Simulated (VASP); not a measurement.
# As in VASP: single point with revPBE+D3(BJ)

Aim: the single point of As with revPBE+D3(BJ).

All numbers are computed with VASP 6.6.1; they aren't measurements. Logs are shortened: lines on timing, memory, paths and dates and some standing lists are left out, and cuts for length are marked.

**1. The cell of the first run**

The cell holds a sheet with vacuum, 2 atoms: a = 3.565 Å, b = 3.565 Å, c = 26.600 Å, α = 90.00°, β = 90.00°, γ = 120.00°.

**2. Single point, revPBE+D3(BJ)**

File INCAR:

```
ALGO = Normal
DIPOL = 0.5 0.5 0.289
EDIFF = 1E-6
ENCUT = 400
GGA = RE
GGA_COMPAT = F
IDIPOL = 3
ISIF = 2
ISMEAR = 0
IVDW = 12
LASPH = T
LCHARG = T
LDIPOL = T
LELF = T
LREAL = F
LVACPOTAV = T
LVHAR = T
LWAVE = F
NBANDS = 12
NELM = 120
NELMDL = -8
PREC = Accurate
SIGMA = 0.03
```

File KPOINTS:

```
k-points
0
Gamma
  12 12 1
```

File POSCAR:

```
As
1.0
    3.5650564517      0.0000000000      0.0000000000
   -1.7825282259      3.0874294531      0.0000000000
    0.0000000000      0.0000000000     26.6000000028
As
2
Direct
    0.3333333333      0.6666666667      0.2630698096
    0.6666666667      0.3333333333      0.3158775588
```

Potentials or basis: VASP PAW PBE potentials, release 64 (As).

On the command line:

```console
$ cat potpaw_PBE.64/As/POTCAR > POTCAR
$ mpirun -np 1 vasp_std > vasp.out
```

OUTCAR:

```text
EDIFF = 1E-6
   ENCUT = 400
   GGA = RE
   ISIF = 2
   ISMEAR = 0
   IVDW = 12
   LASPH = T
   LREAL = F
   NELM = 120
   NELMDL = -8
   PREC = Accurate
 IVDW          = 12

 ion  position               nearest neighbor table
   1  0.333  0.667  0.263-   2 2.49   2 2.49   2 2.49
   2  0.667  0.333  0.316-   1 2.49   1 2.49   1 2.49

  LATTYP: Found a hexagonal cell.
 ALAT       =     3.5650564517
 C/A-ratio  =     7.4613124261

  Lattice vectors:

 A1 = (   3.5650564517,   0.0000000000,   0.0000000000)
 A2 = (  -1.7825282259,   3.0874294531,   0.0000000000)
 A3 = (   0.0000000000,   0.0000000000,  26.6000000028)

Analysis of symmetry for initial positions (statically):
=====================================================================
 Subroutine PRICEL returns:
 Original cell was already a primitive cell.

 Routine SETGRP: Setting up the symmetry group for a
 hexagonal supercell.

 Subroutine GETGRP returns: Found 12 space group operations
 (whereof  6 operations were pure point group operations)
 out of a pool of 24 trial point group operations.

The static configuration has the point symmetry C_3v.
 The point group associated with its full space group is D_3d.

Analysis of symmetry for dynamics (positions and initial velocities):
=====================================================================
 Subroutine PRICEL returns:
 Original cell was already a primitive cell.

 Routine SETGRP: Setting up the symmetry group for a
 hexagonal supercell.

 Subroutine GETGRP returns: Found 12 space group operations
 (whereof  6 operations were pure point group operations)
 out of a pool of 24 trial point group operations.

The dynamic configuration has the point symmetry C_3v.
 The point group associated with its full space group is D_3d.

 Subroutine INISYM returns: Found 12 space group operations
 (whereof  6 operations are pure point group operations),
 and found     1 'primitive' translations

----------------------------------------------------------------------------------------

                                     Primitive cell

  volume of cell :     292.7825

  direct lattice vectors                    reciprocal lattice vectors
     3.565056452  0.000000000  0.000000000     0.280500467  0.161947020  0.000000000
    -1.782528226  3.087429453  0.000000000     0.000000000  0.323894040  0.000000000
     0.000000000  0.000000000 26.600000003     0.000000000  0.000000000  0.037593985

  length of vectors
     3.565056452  3.565056452 26.600000003     0.323894040  0.323894040  0.037593985

  position of ions in fractional coordinates (direct lattice)
     0.333333333  0.666666667  0.263069810
     0.666666667  0.333333333  0.315877559

  ion indices of the primitive-cell ions
   primitive index   ion index
                 1           1
                 2           2

----------------------------------------------------------------------------------------

 KPOINTS: k-points

Automatic generation of k-mesh.
 Grid dimensions read from file:
 generate k-points for:   12   12    1

 Generating k-lattice:

  Cartesian coordinates                     Fractional coordinates (reciprocal lattice)
     0.023375039  0.013495585  0.000000000     0.083333333  0.000000000  0.000000000
     0.000000000  0.026991170  0.000000000     0.000000000  0.083333333  0.000000000
     0.000000000  0.000000000  0.037593985     0.000000000  0.000000000  1.000000000

  Length of vectors
     0.026991170  0.026991170  0.037593985

  Shift w.r.t. Gamma in fractional coordinates (k-lattice)
     0.000000000  0.000000000  0.000000000

 Subroutine IBZKPT returns following result:
 ===========================================

 Found     19 irreducible k-points:

 Following reciprocal coordinates:
            Coordinates               Weight
  0.000000  0.000000  0.000000      1.000000
  0.083333 -0.000000  0.000000      6.000000
  0.166667 -0.000000  0.000000      6.000000
  0.250000  0.000000  0.000000      6.000000
  0.333333  0.000000  0.000000      6.000000
  0.416667  0.000000  0.000000      6.000000
[... 11 lines left out ...]
  0.333333  0.250000  0.000000     12.000000
  0.333333  0.333333  0.000000      2.000000
   k-points           NKPTS =     19   k-points in BZ     NKDIM =     19   number of bands    NBANDS=     12
   number of dos      NEDOS =    301   number of ions     NIONS =      2
   total plane-waves  NPLWV = 103680
   dimension x,y,z NGX =    24 NGY =   24 NGZ =  180
   dimension x,y,z NGXF=    48 NGYF=   48 NGZF=  360
   ions per type =               2
   NGX,Y,Z   is equivalent  to a cutoff of  11.19, 11.19, 11.25 a.u.
   NGXF,Y,Z  is equivalent  to a cutoff of  22.38, 22.38, 22.50 a.u.
 SYSTEM =  unknown system
   PREC   = accura    normal or accurate (medium, high low for compatibility)
   ISTART =      0    job   : 0-new  1-cont  2-samecut
   ICHARG =      2    charge: 1-file 2-atom 10-const
   ISPIN  =      1    spin polarized calculation?
   LNONCOLLINEAR =      F non collinear calculations
   LSORBIT =      F    spin-orbit coupling
   LASPH  =      T    aspherical Exc in radial PAW
   ENCUT  =  400.0 eV  29.40 Ry    5.42 a.u.   5.81  5.81 43.38*2*pi/ulx,y,z
   NELM   =    120;   NELMIN=  2; NELMDL= -8     # of ELM steps
   EDIFF  = 0.1E-05   stopping-criterion for ELM
   LREAL  =      F    real-space projection
[... 7 lines left out ...]
   TEBEG  =    0.0;   TEEND  =   0.0 temperature during run
   PSTRESS=    0.0 pullay stress
   NELECT =      10.0000    total number of electrons
   NUPDOWN=      -1.0000    fix difference up-down
   EMIN   =  10.00;   EMAX   =-10.00  energy-range for DOS
   EFERMI =   0.00;   METHOD = LEGACY
   ISMEAR =     0;   SIGMA  =   0.03  broadening in eV -4-tet -1-fermi 0-gaus
   EFERMI_NEDOS =   21; number of points for ismear=-14 and -15
   IALGO  =     38    algorithm
   IMIX   =      4    mixing-type and parameters
     AMIX     =   0.40;   BMIX     =  1.00
     AMIX_MAG =   1.60;   BMIX_MAG =  1.00
  volume/ion in A,a.u.               =     146.39       987.90
  Fermi-wavevector in a.u.,A,eV,Ry     =   0.531161  1.003749  3.838644  0.282132
  Thomas-Fermi vector in A             =   1.554058
   LORBIT       =      0    0 simple, 1 ext, 2 COOP (PROOUT), +10 PAW based schemes
   GGA     = RE    functional components
   LHFCALC =     F    Hartree Fock is set to
   AEXX    =    0.0000 exact exchange contribution
   IVDW    =    12    specifies the selected vdW correction
   LEPSILON=     F    determine dielectric tensor
   LRPA    =     F    only Hartree local field effects (RPA)
 non-spin polarized calculation
 Gauss-broadening in eV      SIGMA  =   0.03
  energy-cutoff  :      400.00
  volume of cell :      292.78
 maximum number of plane-waves:      5356
 NGX is ok and might be reduce to    24

 dipolmoment           0.000000      0.000000     -0.000005 electrons x Angstroem

 number of electron      10.0000000 magnetization

 dipolmoment           0.000000      0.000000      0.000002 electrons x Angstroem

 Free energy of the ion-electron system (eV)
  ---------------------------------------------------
  ext. energy  EPLUGINS =         0.00000000
  ---------------------------------------------------
  free energy    TOTEN  =        -8.82558043 eV

  energy without entropy =       -8.82558043  energy(sigma->0) =       -8.82558043

 E-fermi :  -3.5237     XC(G=0):  -1.9971

 val. band max:       -3.7083320707   @ k =   0.0000   0.0000   0.0000
 cond. band min:      -2.1494166642   @ k =   0.3333   0.0000   0.0000
 fundamental gap:      1.5589154065
 Fermi energy:        -3.5236561621

 k-point     1 :       0.0000    0.0000    0.0000
  band No.  band energies     occupation
      1     -17.4118      2.00000
      2     -11.0281      2.00000
      3      -4.4523      2.00000
      4      -3.7083      2.00000
      5      -3.7083      2.00000
      6      -1.6022      0.00000
      7      -0.2030      0.00000
      8      -0.2030      0.00000
      9       0.9151      0.00000
     10       1.1311      0.00000
     11       1.5672      0.00000
     12       1.8681      0.00000

 k-point     2 :       0.0833   -0.0000    0.0000
  band No.  band energies     occupation
      1     -17.3167      2.00000
      2     -11.0074      2.00000
      3      -4.6195      2.00000
      4      -4.4045      2.00000
      5      -3.9247      2.00000
      6      -1.0253      0.00000
      7      -0.2864      0.00000
      8       0.0135      0.00000
      9       1.0587      0.00000
     10       1.2450      0.00000
     11       1.6770      0.00000
     12       1.9819      0.00000

 k-point     3 :       0.1667   -0.0000    0.0000
  band No.  band energies     occupation
      1     -17.0343      2.00000
      2     -10.9922      2.00000
      3      -5.9977      2.00000
      4      -4.4017      2.00000
      5      -4.2982      2.00000
      6      -1.4415      0.00000
      7       0.4294      0.00000
      8       0.4309      0.00000
      9       1.4137      0.00000
     10       1.6094      0.00000
     11       2.0047      0.00000
     12       2.3120      0.00000

 k-point     4 :       0.2500    0.0000    0.0000
  band No.  band energies     occupation
      1     -16.5743      2.00000
      2     -11.1477      2.00000
      3      -7.0685      2.00000
      4      -4.9039      2.00000
      5      -4.2851      2.00000
      6      -2.0094      0.00000
      7       0.6124      0.00000
      8       0.7196      0.00000
      9       1.7757      0.00000
     10       2.1389      0.00000
     11       2.5449      0.00000
     12       2.8204      0.00000

 k-point     5 :       0.3333    0.0000    0.0000
  band No.  band energies     occupation
      1     -15.9631      2.00000
      2     -11.6814      2.00000
      3      -7.5153      2.00000
      4      -5.3105      2.00000
      5      -4.6047      2.00000
      6      -2.1494      0.00000
      7       0.0828      0.00000
      8       0.8043      0.00000
      9       2.4627      0.00000
     10       2.6775      0.00000
     11       3.2265      0.00000
     12       3.5663      0.00000
[... 153 lines left out ...]
      1     -14.5985      2.00000
      2     -13.0480      2.00000
      3      -7.6189      2.00000
      4      -6.3109      2.00000
      5      -5.4329      2.00000
      6      -1.1618      0.00000
      7      -0.0397      0.00000
      8       0.3989      0.00000
      9       3.0436      0.00000
     10       4.8660      0.00000
     11       4.9825      0.00000
     12       5.2424      0.00000

 k-point    17 :       0.2500    0.2500    0.0000
  band No.  band energies     occupation
      1     -15.0537      2.00000
      2     -12.4757      2.00000
      3      -7.5849      2.00000
      4      -6.8185      2.00000
      5      -4.9041      2.00000
      6      -1.1940      0.00000
      7      -0.2834      0.00000
      8       1.2128      0.00000
      9       3.6875      0.00000
     10       3.7352      0.00000
     11       4.2877      0.00000
     12       4.5570      0.00000

 k-point    18 :       0.3333    0.2500    0.0000
  band No.  band energies     occupation
      1     -14.3943      2.00000
      2     -13.1392      2.00000
      3      -8.0075      2.00000
      4      -6.3275      2.00000
      5      -5.4027      2.00000
      6      -1.5916      0.00000
      7       0.3176      0.00000
      8       0.9485      0.00000
      9       4.0562      0.00000
     10       4.6364      0.00000
     11       4.7460      0.00000
     12       5.2867      0.00000

 k-point    19 :       0.3333    0.3333    0.0000
  band No.  band energies     occupation
      1     -13.7484      2.00000
      2     -13.7484      2.00000
      3      -8.2479      2.00000
      4      -5.8449      2.00000
      5      -5.8449      2.00000
      6      -1.8452      0.00000
      7       0.8084      0.00000
      8       0.8084      0.00000
      9       4.3832      0.00000
     10       5.3078      0.00000
     11       5.3078      0.00000
     12       6.0430      0.00000

------------------------ aborting loop because EDIFF is reached ----------------------------------------

 Edisp (eV)   -0.86650

 E8    (eV) :    -0.6226

  FORCE on cell =-STRESS in cart. coord.  units (eV):
  Direction    XX          YY          ZZ          XY          YZ          ZX
  --------------------------------------------------------------------------------------
  -------------------------------------------------------------------------------------
  Total       0.05980     0.05980     0.10434    -0.00000    -0.00000    -0.00000
  in kB       0.32726     0.32726     0.57098    -0.00000    -0.00000    -0.00000
  external pressure =        0.41 kB  Pullay stress =        0.00 kB

 VOLUME and BASIS-vectors are now :
 -----------------------------------------------------------------------------
  energy-cutoff  :      400.00
  volume of cell :      292.78
      direct lattice vectors                 reciprocal lattice vectors
     3.565056452  0.000000000  0.000000000     0.280500467  0.161947020  0.000000000
    -1.782528226  3.087429453  0.000000000     0.000000000  0.323894040  0.000000000
     0.000000000  0.000000000 26.600000003     0.000000000  0.000000000  0.037593985

 POSITION                                       TOTAL-FORCE (eV/Angst)
 -----------------------------------------------------------------------------------
     -0.00000      2.05829      6.99766        -0.000000      0.000000     -0.078821
      1.78253      1.02914      8.40234         0.000000     -0.000000      0.078821
 -----------------------------------------------------------------------------------
    total drift:                                0.000000     -0.000000      0.000010

  FREE ENERGIE OF THE ION-ELECTRON SYSTEM (eV)
  ---------------------------------------------------
  free  energy   TOTEN  =        -9.6920796259 eV

  energy  without entropy=       -9.6920796259  energy(sigma->0) =       -9.69207963

 vacuum level on the upper side and lower side of the slab         1.437         1.437
```

Wall time 55 s (1 thread of Intel Xeon 8481C, shared host); peak memory 0.31 GiB.

What came out:

```yaml
Free_energy: -9.6921 eV
Largest_force: 0.079 eV/Å
Band_gap_on_the_k_mesh: 1.56 eV (least direct gap 2.11 eV)
Dispersion_energy_per_atom: -0.433 eV
```

Forces on the atoms (eV/Å):
```
As   0.000  0.000 -0.079
As   0.000  0.000  0.079
```

Caveat: the PAW data sets were made with another functional, which shifts forces and pressure a little.
